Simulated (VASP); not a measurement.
## NiO2: single point with PBEsol

NiO2:

```
Ni O
1.0
     1.39200    0.80367    7.39546
    -1.39200    0.80367    7.39546
     0.00000   -1.60734    7.39546
Ni O
1 2
Direct
  0.00000 0.00000 0.00000
  0.62461 0.62461 0.62461
  0.37539 0.37539 0.37539
```

```yaml
Program: VASP 6.6.1
Task: single point
Functional: PBEsol
Potentials_or_basis: VASP PAW PBE potentials, release 64 (Ni, O)
Cutoff: 520 eV
k_mesh: 12 × 12 × 12
Occupations: gaussian, width 0.02 eV
Spin: no spin polarisation
Dipole_correction: no
Further_INCAR_settings: ALGO = Normal; EDIFF = 1e-06; NBANDS = 18
```

The pressure is 0.4 GPa, the largest force is 0.066 eV/Å and the band gap on the k mesh is 1.27 eV (least direct gap 1.50 eV).

Forces in eV/Å, atoms in the order of the input:
```
Ni   0.000  0.000  0.000
O    0.000  0.000 -0.066
O    0.000  0.000  0.066
```

Stress tensor (GPa, compression positive):
```
0.48 0.00 0.00
0.00 0.48 0.00
0.00 0.00 0.23
```

Levels at points of the mesh, in eV from the valence-band top:
| k point | band 7 | band 8 | band 9 | band 10 | band 11 | band 12 | band 13 | band 14 | band 15 | band 16 |
| --- | --- | --- | --- | --- | --- | --- | --- | --- | --- | --- |
| (0.00, 0.00, 0.00) | -2.04 | -1.27 | -0.94 | -0.94 | -0.08 | 2.44 | 2.44 | 7.01 | 10.20 | 10.42 |
| (0.50, 0.00, 0.00) | -2.66 | -1.70 | -1.64 | -1.55 | -0.92 | 1.77 | 2.33 | 12.24 | 12.77 | 13.69 |
| (0.50, 0.50, 0.00) | -2.66 | -1.70 | -1.64 | -1.55 | -0.92 | 1.76 | 2.33 | 12.43 | 13.02 | 13.20 |
| (0.50, 0.50, 0.50) | -2.04 | -1.30 | -0.94 | -0.94 | -0.07 | 2.44 | 2.44 | 7.62 | 8.51 | 11.35 |

It took 29 min on 1 thread of Intel(R) Xeon(R) Platinum 8259CL CPU @ 2.50GHz (Skylake/Cascade Lake) (shared host), peak memory 0.51 GiB.

Caveat: the PAW data sets were made with another functional, which shifts forces and pressure a little; the run has no spin polarisation. Spin polarisation is off, so any magnetic state and its effect on volume and gap are missing.
